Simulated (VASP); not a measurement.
Runs of VASP 6.6.1 on SnS2. The structure is that of space group P-3m1 (No. 164), or close to it. The cells are those of the table. 

```tsv
cell	gap on the mesh (eV)	pressure (GPa)	largest force (eV/Å)
a = 3.722, b = 3.722, c = 6.002 Å, angles 90.0, 90.0, 120.0°, 3 atoms	1.35	-1.1	0.37
a = 3.651, b = 3.651, c = 5.887 Å, angles 90.0, 90.0, 120.0°, 3 atoms	(b)	3.3	0.14
a = 3.687, b = 3.687, c = 5.945 Å, angles 90.0, 90.0, 120.0°, 3 atoms	1.41	0.9	0.13
a = 3.577, b = 3.577, c = 5.769 Å, angles 90.0, 90.0, 120.0°, 3 atoms	1.58	(a)	0.79
a = 3.615, b = 3.615, c = 5.829 Å, angles 90.0, 90.0, 120.0°, 3 atoms	1.52	6.1	0.44
```

Alike in all rows: task single point; level PBE; potentials or basis VASP PAW PBE potentials, release 64 (Sn_d, S); no spin polarisation; k mesh 6 × 6 × 4; cutoff (eV) 500; smearing gaussian 0.01 eV.

Problem. Estimate the missing entries.

Solution. (a) 9.4; (b) 1.46.

Caveats: spin-orbit coupling is left out, which moves the levels of the heavy elements; this functional lacks dispersion, which binds layers or chains, so the pressure and a relaxed spacing across them are unreliable; the cell stands under pressure (at least some runs).

A k mesh can miss the band edges, and the runs leave out spin-orbit coupling on Sn.

Run times: 5 timed runs behind this (PBE single point; inputs of 3 atoms) took 27 to 45 s of wall time each (median 33 s), on one MPI rank of AMD EPYC 7R13 (Zen 3). Launch command: `mpirun -np 1 vasp_std > vasp.out`. The hosts were shared with other jobs.
